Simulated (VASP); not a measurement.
Mn:

```
CELL_PARAMETERS angstrom
2.06884 -4.06438 0.00000
2.06884 4.06438 0.00000
0.00000 0.00000 2.59990
ATOMIC_POSITIONS crystal
Mn 0.61843 0.38157 0.52393
Mn 0.11843 0.88157 0.97607
Mn 0.38157 0.61843 0.47607
Mn 0.88157 0.11843 0.02393
```

```yaml
Program: VASP 6.6.1
Task: relaxation of cell and atoms
Functional: PBEsol
Potentials_or_basis: VASP PAW PBE potentials, release 64 (Mn_pv)
Cutoff: 600 eV
k_mesh: 6 × 6 × 6
Occupations: gaussian, width 0.1 eV
Spin: no spin polarisation
```

At the start: pressure 1.7 GPa; volume 10.93 Å³/atom.

Q: Where does the relaxation end?

A: Over 11 steps the energy falls by 6.6 meV/atom and the volume is 10.90 Å³/atom (-0.3 %); space group Cmce (No. 64, to 0.1 Å) before and after.

The path:
| step | energy change (eV) | largest force (eV/Å) | pressure (GPa) | volume (Å³) |
| --- | --- | --- | --- | --- |
| 1 | 0.0000 | 0.4835 | 1.65 | 43.72 |
| 2 | 0.0115 | 0.3544 | -6.47 | 44.43 |
| 3 | -0.0152 | 0.0907 | -2.02 | 44.01 |
| 4 | -0.0215 | 0.0787 | 0.94 | 43.39 |
| 5 | -0.0217 | 0.0774 | 0.56 | 43.48 |
| 6 | -0.0231 | 0.0688 | 0.02 | 43.58 |
| 7 | -0.0232 | 0.0684 | -0.32 | 43.61 |
| 8 | -0.0243 | 0.0416 | 0.08 | 43.55 |
| 9 | -0.0247 | 0.0522 | 0.66 | 43.49 |
| 10 | -0.0254 | 0.0390 | 0.60 | 43.51 |
| 11 | -0.0265 | 0.0154 | 0.04 | 43.59 |

Final structure:
```
Mn
1.0
     2.08513   -4.07859    0.00000
     2.08513    4.07859    0.00000
     0.00000    0.00000    2.56295
Mn
4
Direct
  0.61986 0.38014 0.51112
  0.11986 0.88014 0.98888
  0.38014 0.61986 0.48888
  0.88014 0.11986 0.01112
```

Caveat: the k points lie up to 0.41 Å⁻¹ apart in the final cell, too coarse for converged energies and pressures of a metal; atoms lie so close that the PAW spheres overlap strongly, which falsifies energies and pressures; the PAW data sets were made with another functional, which shifts forces and pressure a little; the run has no spin polarisation.

Cost: the PBEsol cell relaxation behind this (4 atoms in its input) took 8.8 min of wall time on one MPI rank of Intel Xeon 8259CL. Launch command: `mpirun -np 1 vasp_std > vasp.out`. The host was shared with other jobs.
